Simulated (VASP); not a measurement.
A run of VASP 6.6.1 is set up as follows.

Contents of INCAR:

```
SYSTEM = Pt
PREC     = Accurate       ! precision mode
ENCUT    = 600            ! plane-wave cutoff, eV
EDIFF    = 1E-7           ! SCF threshold, eV
ISMEAR   = -1             ! smearing method
SIGMA    = 0.05           ! smearing width, eV
LREAL    = .FALSE.        ! projectors in reciprocal space
LASPH    = .TRUE.         ! aspherical terms in the spheres
NELM     = 60             ! most SCF steps
ALGO     = Normal         ! electronic algorithm
ISIF     = 3              ! what is computed and relaxed
LWAVE    = .FALSE.        ! write WAVECAR
LCHARG   = .FALSE.        ! write CHGCAR
GGA      = PE             ! functional
IBRION   = 2              ! ionic algorithm
NSW      = 32             ! ionic steps
EDIFFG   = -0.005         ! ionic threshold
PSTRESS  = 2600.0
```

File KPOINTS:

```
Automatic mesh
0
G
  18 18 10
  0 0 0
```

POSCAR

```
Pt
1.0
    2.4481204231      0.0000000000      0.0000000000
   -1.2240602116      2.1201344780      0.0000000000
    0.0000000000      0.0000000000      4.1206582264
Pt
2
Direct
    0.3333333333      0.6666666667      0.2500000000
    0.6666666667      0.3333333333      0.7500000000
```

Potentials or basis: VASP PAW PBE potentials, release 64 (Pt).

Command:

```sh
$ cat potpaw_PBE.64/Pt/POTCAR > POTCAR
$ mpirun -np 1 vasp_std > vasp.out
```

Q: Predict the space group after relaxing (to 0.1 Å).

A: P6_3/mmc (No. 194).

Q: What does it give for the relaxed cell?

A: a = 2.449 Å, b = 2.449 Å, c = 4.122 Å, α = 90.00°, β = 90.00°, γ = 120.00°.

Step by step:
| step | energy change (eV) | largest force (eV/Å) | pressure (GPa) | volume (Å³) |
| --- | --- | --- | --- | --- |
| 1 | 0.0000 | 0.0000 | 261.48 | 21.39 |
| 2 | -0.4843 | 0.0000 | 242.73 | 21.70 |
| 3 | -0.0384 | 0.0000 | 260.02 | 21.41 |

Caveat: the cell is relaxed towards a set pressure, so the run minimises the enthalpy, not the energy.

The PBE cell relaxation behind this (2 atoms in its input) needed 85 s of wall time on one MPI rank of Intel Xeon Platinum 8488C (Sapphire Rapids). The host was shared, so the time is rough.
